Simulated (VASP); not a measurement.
Set up this calculation in VASP 6.6.1, as the native input.

```
Task                   : single point
Functional             : PBE
Potentials or basis    : VASP PAW PBE potentials, release 64 (B, P)
Cutoff                 : 500 eV
k mesh                 : 16 × 16 × 16
Occupations            : fermi-dirac, width 0.02 eV
Spin                   : no spin polarisation
Dipole correction      : no
Further INCAR settings : ALGO = Normal; EDIFF = 1e-06; NBANDS = 11
```

The structure of BP lies in POSCAR:

```
BP
1.0
    0.0000000000      2.2840269280      2.2840269280
    2.2840269280      0.0000000000      2.2840269280
    2.2840269280      2.2840269280      0.0000000000
B P
1 1
Direct
    0.0000000000      0.0000000000      0.0000000000
    0.2500000000      0.2500000000      0.2500000000
```

The input as run:

INCAR

```
SYSTEM = BP
PREC = Accurate
ENCUT = 500
EDIFF = 1E-6
ISMEAR = -1
SIGMA = 0.02
LREAL = .FALSE.
LASPH = .TRUE.
NELM = 120
ALGO = Normal
ISIF = 2
LWAVE = .FALSE.
LCHARG = .TRUE.
GGA = PE
LELF = .TRUE.
LVHAR = .TRUE.
NBANDS = 11
GGA_COMPAT = .FALSE.
```

KPOINTS

```
regular mesh
0
G
  16 16 16
  0 0 0
```

Potentials or basis: VASP PAW PBE potentials, release 64 (B, P).

The run is started by

```console
$ cat potpaw_PBE.64/B/POTCAR potpaw_PBE.64/P/POTCAR > POTCAR
$ mpirun -np 1 vasp_std > vasp.out
```

It gave:

```json
{
 "Pressure": "-2.3 GPa",
 "Band gap on the k mesh": "1.28 eV (least direct gap 3.37 eV)"
}
```

It took 10 s on 1 thread of Intel(R) Xeon(R) 6975P-C (Granite Rapids), with other jobs on the host, peak memory 0.15 GiB.
